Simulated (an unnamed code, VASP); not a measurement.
One calculation of MoS2, two programs

The input POSCAR:

```
MoS2
1.0
    3.1841260822      0.0000000000      0.0000000000
   -1.5920630411      2.7575340760      0.0000000000
    0.0000000000      0.0000000000     17.3345999500
Mo S
1 2
Direct
    0.0000000000      0.0000000000      0.0000000000
    0.3333333333      0.6666666667      0.9105070200
    0.3333333333      0.6666666667      0.0894929800
```

INCAR.step1

```
SYSTEM = MoS2
ALGO = Normal ; EDIFF = 1E-5
ENCUT = 520 ; GGA = PE
ISIF = 2 ; ISMEAR = 0
KPAR = 4 ; LASPH = .True.
LCHARG = .False. ; LREAL = .False.
LWAVE = .True. ; NBANDS = 20
NELM = 80 ; PREC = Accurate
SIGMA = 0.01
```

INCAR.step2

```
SYSTEM = MoS2
AEXX = 0.25 ; ALGO = Normal
EDIFF = 1E-7 ; ENCUT = 520
GGA = PE ; ISIF = 2
ISMEAR = 0 ; ISTART = 1
KPAR = 4 ; LASPH = .True.
LCHARG = .False. ; LHFCALC = .True.
LREAL = .False. ; LWAVE = .False.
NBANDS = 20 ; NELM = 80
PREC = Accurate ; PRECFOCK = Normal
SIGMA = 0.01
```

The input KPOINTS:

```
k-points
0
Gamma
  6 6 2
  0 0 0
```

File input:

```
crystal:
  lattice:
    - [3.1841260822, 0.0, 0.0]
    - [-1.5920630411, 2.757534076, 0.0]
    - [0.0, 0.0, 17.33459995]
  atoms:
    - { symbol: Mo, position: [0.0, 0.0, 0.0] }
    - { symbol: S, position: [0.3333333333, 0.6666666667, 0.91050702] }
    - { symbol: S, position: [0.3333333333, 0.6666666667, 0.08949298] }
kpoints:
  mp_grid: { grid: [6, 6, 2] }
  band_path:
    path:
      - [0.0, 0.0, 0.0]
      - [0.5, 0.0, 0.0]
      - [0.3333333333, 0.3333333333, 0.0]
      - [0.0, 0.0, 0.5]
      - [0.5, 0.0, 0.5]
      - [0.3333333333, 0.3333333333, 0.5]
    npoints: 1
hamiltonian:
  xc: pbe0
scf:
  occupations: { method: fixed }
  n_extra_bands: 4
output:
  forces: true
  stress: true
  eigenvalues: true
```

Alike in both runs: functional PBE0; k mesh 6 × 6 × 2; no spin polarisation.

```csv
,VASP,unnamed code
version,VASP 6.6.1,unnamed code
potentials or method,"VASP PAW PBE potentials, release 64 (Mo_sv, S)",unnamed-code PAW
plane-wave cutoff (eV),520,420
occupations,"gaussian, width 0.01 eV",fixed
valence electrons in the cell,26,26
task,single point,band structure
```

VASP gave:

- gap on the k mesh at the Fermi level (eV): 2.81
- least direct gap on the mesh (eV): 2.81
- rms of the force components (eV/Å): 0.148

Problem. Estimate the unnamed code's values.

Solution. gap on the k mesh at the Fermi level (eV): 2.78; least direct gap on the mesh (eV): 2.78; rms of the force components (eV/Å): 0.136.

Atom by atom the forces differ by 0.012 eV/Å (rms over components).

How long it took:

- unnamed code: 26 s of wall time on 1 NVIDIA H100 GPU, with 2 threads of an AMD EPYC 7R13 (Zen 3).

Each run was timed once on a host shared with other jobs, which can slow it. A run may also have computed things that aren't shown. The unnamed code was a development build. These times show the scale of the cost.
